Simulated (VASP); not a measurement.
# La2Tl (P6_3/mmc) in VASP: single point with PBE

Aim: the single point of La2Tl with PBE.

Program: VASP 6.6.1. These are calculated values, not measurements. Logs are shortened: lines on timing, memory, paths and dates and some standing lists are left out, and cuts for length are marked.

### Step 1. The cell of the first run

Symmetry: P6_3/mmc, No. 194, hexagonal system. Conventional cell: a = 5.577 Å, b = 5.577 Å, c = 6.958 Å, α = 90.00°, β = 90.00°, γ = 120.00°. La (site symmetry -3m) has 8 La at 3.48 to 3.66 Å and 6 Tl at 3.66 Å within 4.6 Å. Within 4.2 Å of La (site symmetry -6m2) lie 5 Tl at 3.22 to 3.48 Å and 6 La at 3.66 Å. Within 4.2 Å of Tl (site symmetry -6m2) lie 11 La at 3.22 to 3.66 Å.

### Step 2. Single point, PBE

Input file INCAR:

```
  PREC = Accurate
  ENCUT = 500
  EDIFF = 1E-6
  ISMEAR = -1
  SIGMA = 0.0653
  LREAL = False
  LASPH = True
  NELM = 200
  ALGO = Normal
  ISIF = 2
  LWAVE = False
  LCHARG = False
  GGA = PE
  NBANDS = 44
  GGA_COMPAT = False
  LMAXMIX = 6
```

Input file KPOINTS:

```
Automatic mesh
0
Gamma
  7 7 5
```

Input file POSCAR:

```
La2Tl
1.0
    5.5765238956      0.0000000000      0.0000000000
   -2.7882619478      4.8294113584      0.0000000000
    0.0000000000      0.0000000000      6.9579190000
La Tl
4 2
Direct
    0.0000000000      0.0000000000      0.0000000000
    0.0000000000      0.0000000000      0.5000000000
    0.3333333333      0.6666666667      0.7500000000
    0.6666666667      0.3333333333      0.2500000000
    0.3333333333      0.6666666667      0.2500000000
    0.6666666667      0.3333333333      0.7500000000
```

Potentials or basis: VASP PAW PBE potentials, release 64 (La, Tl_d).

The run is started by

```console
> cat potpaw_PBE.64/La/POTCAR potpaw_PBE.64/Tl_d/POTCAR > POTCAR
> mpirun -np 1 vasp_std > vasp.out
```

OUTCAR:

```text
PREC = Accurate
   ENCUT = 500
   EDIFF = 1E-6
   ISMEAR = -1
   LREAL = False
   LASPH = True
   NELM = 200
   ISIF = 2
   GGA = PE

 ion  position               nearest neighbor table
   1  0.000  0.000  0.000-   2 3.48   2 3.48   4 3.66   5 3.66   6 3.66   3 3.66   3 3.66   5 3.66
                             4 3.66   6 3.66   4 3.66   6 3.66   3 3.66   5 3.66
   2  0.000  0.000  0.500-   1 3.48   1 3.48   4 3.66   5 3.66   6 3.66   3 3.66   3 3.66   5 3.66
                             4 3.66   6 3.66   4 3.66   6 3.66   3 3.66   5 3.66
   3  0.333  0.667  0.750-   6 3.22   6 3.22   6 3.22   5 3.48   5 3.48   1 3.66   2 3.66   2 3.66
                             1 3.66   2 3.66   1 3.66
   4  0.667  0.333  0.250-   5 3.22   5 3.22   5 3.22   6 3.48   6 3.48   1 3.66   2 3.66   1 3.66
                             2 3.66   1 3.66   2 3.66
   5  0.333  0.667  0.250-   4 3.22   4 3.22   4 3.22   3 3.48   3 3.48   1 3.66   2 3.66   2 3.66
                             1 3.66   2 3.66   1 3.66
   6  0.667  0.333  0.750-   3 3.22   3 3.22   3 3.22   4 3.48   4 3.48   1 3.66   2 3.66   1 3.66
                             2 3.66   1 3.66   2 3.66

  LATTYP: Found a hexagonal cell.
 ALAT       =     5.5765238956
 C/A-ratio  =     1.2477161634

  Lattice vectors:

 A1 = (   5.5765238956,   0.0000000000,   0.0000000000)
 A2 = (  -2.7882619478,   4.8294113584,   0.0000000000)
 A3 = (   0.0000000000,   0.0000000000,   6.9579190000)

Analysis of symmetry for initial positions (statically):
=====================================================================
 Subroutine PRICEL returns:
 Original cell was already a primitive cell.

 Routine SETGRP: Setting up the symmetry group for a
 hexagonal supercell.

 Subroutine GETGRP returns: Found 24 space group operations
 (whereof 12 operations were pure point group operations)
 out of a pool of 24 trial point group operations.

The static configuration has the point symmetry D_3d.
 The point group associated with its full space group is D_6h.

Analysis of symmetry for dynamics (positions and initial velocities):
=====================================================================
 Subroutine PRICEL returns:
 Original cell was already a primitive cell.

 Routine SETGRP: Setting up the symmetry group for a
 hexagonal supercell.

 Subroutine GETGRP returns: Found 24 space group operations
 (whereof 12 operations were pure point group operations)
 out of a pool of 24 trial point group operations.

The dynamic configuration has the point symmetry D_3d.
 The point group associated with its full space group is D_6h.

 Subroutine INISYM returns: Found 24 space group operations
 (whereof 12 operations are pure point group operations),
 and found     1 'primitive' translations

----------------------------------------------------------------------------------------

                                     Primitive cell

  volume of cell :     187.3860

  direct lattice vectors                    reciprocal lattice vectors
     5.576523896  0.000000000  0.000000000     0.179323180  0.103532286  0.000000000
    -2.788261948  4.829411358  0.000000000     0.000000000  0.207064573  0.000000000
     0.000000000  0.000000000  6.957919000     0.000000000  0.000000000  0.143721133

  length of vectors
     5.576523896  5.576523896  6.957919000     0.207064573  0.207064573  0.143721133

  position of ions in fractional coordinates (direct lattice)
     0.000000000  0.000000000  0.000000000
     0.000000000  0.000000000  0.500000000
     0.333333333  0.666666667  0.750000000
     0.666666667  0.333333333  0.250000000
     0.333333333  0.666666667  0.250000000
     0.666666667  0.333333333  0.750000000

  ion indices of the primitive-cell ions
   primitive index   ion index
                 1           1
                 2           2
                 3           3
                 4           4
                 5           5
                 6           6

----------------------------------------------------------------------------------------

 KPOINTS: Automatic mesh

Automatic generation of k-mesh.
 Grid dimensions read from file:
 generate k-points for:    7    7    5

 Generating k-lattice:

  Cartesian coordinates                     Fractional coordinates (reciprocal lattice)
     0.025617597  0.014790327  0.000000000     0.142857143  0.000000000  0.000000000
     0.000000000  0.029580653  0.000000000     0.000000000  0.142857143  0.000000000
     0.000000000  0.000000000  0.028744227     0.000000000  0.000000000  0.200000000

  Length of vectors
     0.029580653  0.029580653  0.028744227

  Shift w.r.t. Gamma in fractional coordinates (k-lattice)
     0.000000000  0.000000000  0.000000000

 Subroutine IBZKPT returns following result:
 ===========================================

 Found     24 irreducible k-points:

 Following reciprocal coordinates:
            Coordinates               Weight
  0.000000  0.000000  0.000000      1.000000
  0.142857  0.000000  0.000000      6.000000
  0.285714 -0.000000  0.000000      6.000000
  0.428571  0.000000  0.000000      6.000000
  0.142857  0.142857  0.000000      6.000000
  0.285714  0.142857  0.000000     12.000000
[... 16 lines left out ...]
  0.428571  0.142857  0.400000     12.000000
  0.285714  0.285714  0.400000     12.000000
   k-points           NKPTS =     24   k-points in BZ     NKDIM =     24   number of bands    NBANDS=     44
   number of dos      NEDOS =    301   number of ions     NIONS =      6
   total plane-waves  NPLWV =  95256
   dimension x,y,z NGX =    42 NGY =   42 NGZ =   54
   dimension x,y,z NGXF=    84 NGYF=   84 NGZF=  108
   ions per type =               4   2
   NGX,Y,Z   is equivalent  to a cutoff of  12.52, 12.52, 12.90 a.u.
   NGXF,Y,Z  is equivalent  to a cutoff of  25.04, 25.04, 25.80 a.u.
 SYSTEM =  unknown system
   PREC   = accura    normal or accurate (medium, high low for compatibility)
   ISTART =      0    job   : 0-new  1-cont  2-samecut
   ICHARG =      2    charge: 1-file 2-atom 10-const
   ISPIN  =      1    spin polarized calculation?
   LNONCOLLINEAR =      F non collinear calculations
   LSORBIT =      F    spin-orbit coupling
   LASPH  =      T    aspherical Exc in radial PAW
   ENCUT  =  500.0 eV  36.75 Ry    6.06 a.u.  10.17 10.17 12.69*2*pi/ulx,y,z
   NELM   =    200;   NELMIN=  2; NELMDL= -5     # of ELM steps
   EDIFF  = 0.1E-05   stopping-criterion for ELM
   LREAL  =      F    real-space projection
   EDIFFG = 0.1E-04   stopping-criterion for IOM
   NSW    =      0    number of steps for IOM
   IBRION =     -1    ionic relax: 0-MD 1-quasi-New 2-CG
   NFREE  =      0    steps in history (QN), initial steepest desc. (CG)
   ISIF   =      2    stress and relaxation
   ISYM   =      2    0-nonsym 1-usesym 2-fastsym
   POTIM  = 0.5000    time-step for ionic-motion
   TEBEG  =    0.0;   TEEND  =   0.0 temperature during run
   PSTRESS=    0.0 pullay stress
   NELECT =      70.0000    total number of electrons
   NUPDOWN=      -1.0000    fix difference up-down
   EMIN   =  10.00;   EMAX   =-10.00  energy-range for DOS
   EFERMI =   0.00;   METHOD = LEGACY
   ISMEAR =    -1;   SIGMA  =   0.07  broadening in eV -4-tet -1-fermi 0-gaus
   EFERMI_NEDOS =   21; number of points for ismear=-14 and -15
   IALGO  =     38    algorithm
   IMIX   =      4    mixing-type and parameters
     AMIX     =   0.40;   BMIX     =  1.00
     AMIX_MAG =   1.60;   BMIX_MAG =  1.00
  volume/ion in A,a.u.               =      31.23       210.76
  Fermi-wavevector in a.u.,A,eV,Ry     =   1.179040  2.228062 18.913933  1.390135
  Thomas-Fermi vector in A             =   2.315358
   LORBIT       =      0    0 simple, 1 ext, 2 COOP (PROOUT), +10 PAW based schemes
   GGA     = PE    functional components
   LHFCALC =     F    Hartree Fock is set to
   AEXX    =    0.0000 exact exchange contribution
   IVDW    =     0    specifies the selected vdW correction
   LEPSILON=     F    determine dielectric tensor
   LRPA    =     F    only Hartree local field effects (RPA)
 non-spin polarized calculation
  energy-cutoff  :      500.00
  volume of cell :      187.39
 maximum number of plane-waves:      4776
 NGX is ok and might be reduce to    42

 number of electron      69.9999998 magnetization

 Free energy of the ion-electron system (eV)
  ---------------------------------------------------
  ext. energy  EPLUGINS =         0.00000000
  ---------------------------------------------------
  free energy    TOTEN  =       -25.76097214 eV

  energy without entropy =      -25.62874401  energy(sigma->0) =      -25.69485807

 E-fermi :   8.4606     XC(G=0): -10.1380

 val. band max:        8.4573754140   @ k =   0.4286   0.0000   0.4000
 cond. band min:       8.4613039985   @ k =   0.4286   0.0000   0.0000
 fundamental gap:      0.0039285845
 Fermi energy:         8.4606482843

 k-point     1 :       0.0000    0.0000    0.0000
  band No.  band energies     occupation
      1     -24.5268      2.00000
      2     -24.3127      2.00000
      3     -24.2748      2.00000
      4     -24.2165      2.00000
      5      -8.8616      2.00000
      6      -8.6147      2.00000
[... 36 lines left out ...]
     43      10.1315      0.00000
     44      10.1455      0.00000

 k-point     2 :       0.1429    0.0000    0.0000
  band No.  band energies     occupation
      1     -24.5177      2.00000
      2     -24.3125      2.00000
      3     -24.2750      2.00000
      4     -24.2254      2.00000
      5      -8.9065      2.00000
      6      -8.6391      2.00000
[... 36 lines left out ...]
     43      10.0923      0.00000
     44      10.1423      0.00000

 k-point     3 :       0.2857   -0.0000    0.0000
  band No.  band energies     occupation
      1     -24.4950      2.00000
      2     -24.3121      2.00000
      3     -24.2759      2.00000
      4     -24.2474      2.00000
      5      -8.9895      2.00000
      6      -8.6870      2.00000
[... 976 lines left out ...]
     43       9.9638      0.00000
     44      10.0408      0.00000

 k-point    24 :       0.2857    0.2857    0.4000
  band No.  band energies     occupation
      1     -24.4127      2.00000
      2     -24.3663      2.00000
      3     -24.2765      2.00000
      4     -24.2763      2.00000
      5      -8.7065      2.00000
      6      -8.6805      2.00000
[... 36 lines left out ...]
     43      10.0624      0.00000
     44      10.0839      0.00000

------------------------ aborting loop because EDIFF is reached ----------------------------------------

  FORCE on cell =-STRESS in cart. coord.  units (eV):
  Direction    XX          YY          ZZ          XY          YZ          ZX
  --------------------------------------------------------------------------------------
  -------------------------------------------------------------------------------------
  Total        2.9602328      2.9602328      3.0535781      0.0000000      0.0000000      0.0000000
  in kB       25.3104179     25.3104179     26.1085334      0.0000000      0.0000000      0.0000000
  external PRESSURE =      25.5764564 kB  Pullay stress =       0.0000000 kB

 VOLUME and BASIS-vectors are now :
 -----------------------------------------------------------------------------
  energy-cutoff  :      500.00
  volume of cell :      187.39
      direct lattice vectors                 reciprocal lattice vectors
     5.576523896  0.000000000  0.000000000     0.179323180  0.103532286  0.000000000
    -2.788261948  4.829411358  0.000000000     0.000000000  0.207064573  0.000000000
     0.000000000  0.000000000  6.957919000     0.000000000  0.000000000  0.143721133

 POSITION                                       TOTAL-FORCE (eV/Angst)
 -----------------------------------------------------------------------------------
      0.00000      0.00000      0.00000         0.000000      0.000000      0.000000
      0.00000      0.00000      3.47896         0.000000      0.000000      0.000000
     -0.00000      3.21961      5.21844        -0.000000     -0.000000      0.000000
      2.78826      1.60980      1.73948         0.000000      0.000000      0.000000
     -0.00000      3.21961      1.73948         0.000000     -0.000000      0.000000
      2.78826      1.60980      5.21844         0.000000      0.000000      0.000000
 -----------------------------------------------------------------------------------
    total drift:                               -0.000000     -0.000000     -0.000000

  FREE ENERGIE OF THE ION-ELECTRON SYSTEM (eV)
  ---------------------------------------------------
  free  energy   TOTEN  =       -25.7609721372 eV

  energy  without entropy=      -25.6287440106  energy(sigma->0) =      -25.69485807
```

Run time: 4.1 min. Hardware: 1 thread of Intel Xeon 8481C, shared host; peak memory 0.4 GiB.

What came out:

```
Free energy            : -25.7610 eV
Pressure               : 2.6 GPa
Band gap on the k mesh : zero (bands 35 and 36 overlap by 0.74 eV)
```

Caveat: spin-orbit coupling is left out, which moves the levels of the heavy elements.
